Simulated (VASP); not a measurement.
Set up this calculation in VASP 6.6.1, as the native input.

* Task: single point
* Functional: PBE
* Potentials or basis: VASP PAW PBE potentials, release 64 (K_sv, Cl)
* Cutoff: 500 eV
* k mesh: 6 × 6 × 2
* Occupations: methfessel-paxton, width 0.5 eV
* Spin: no spin polarisation
* Dipole correction: no
* Further INCAR settings: ALGO = Normal; EDIFF = 1e-06; NBANDS = 24

The structure of KCl lies in POSCAR:

```
KCl
1.0
    4.3400788661      0.0000000000      0.0000000000
   -2.1700394331      3.7586185525      0.0000000000
    0.0000000000      0.0000000000      7.6359739997
K Cl
2 2
Direct
    0.0000000000      0.0000000000      0.0000000000
    0.0000000000      0.0000000000      0.5000000000
    0.3333333333      0.6666666667      0.2500000000
    0.6666666667      0.3333333333      0.7500000000
```

One way to write it, as run:

INCAR

```
SYSTEM = KCl
  PREC = Accurate
  ENCUT = 500
  EDIFF = 1E-6
  ISMEAR = 1
  SIGMA = 0.5
  LREAL = .False.
  LASPH = .True.
  NELM = 120
  ALGO = Normal
  ISIF = 2
  LWAVE = .False.
  LCHARG = .False.
  GGA = PE
  NBANDS = 24
  GGA_COMPAT = .False.
```

KPOINTS

```
Automatic mesh
0
Gamma
  6 6 2
  0 0 0
```

Potentials or basis: VASP PAW PBE potentials, release 64 (K_sv, Cl).

The run is started by

```bash
$ cat potpaw_PBE.64/K_sv/POTCAR potpaw_PBE.64/Cl/POTCAR > POTCAR
$ mpirun -np 1 vasp_std > vasp.out
```

It gave:

```
Pressure               : 0.7 GPa
Band gap on the k mesh : 5.14 eV
```

Wall time 64 s on 1 thread of Intel Xeon 8259CL, on a shared host, peak memory 0.23 GiB.
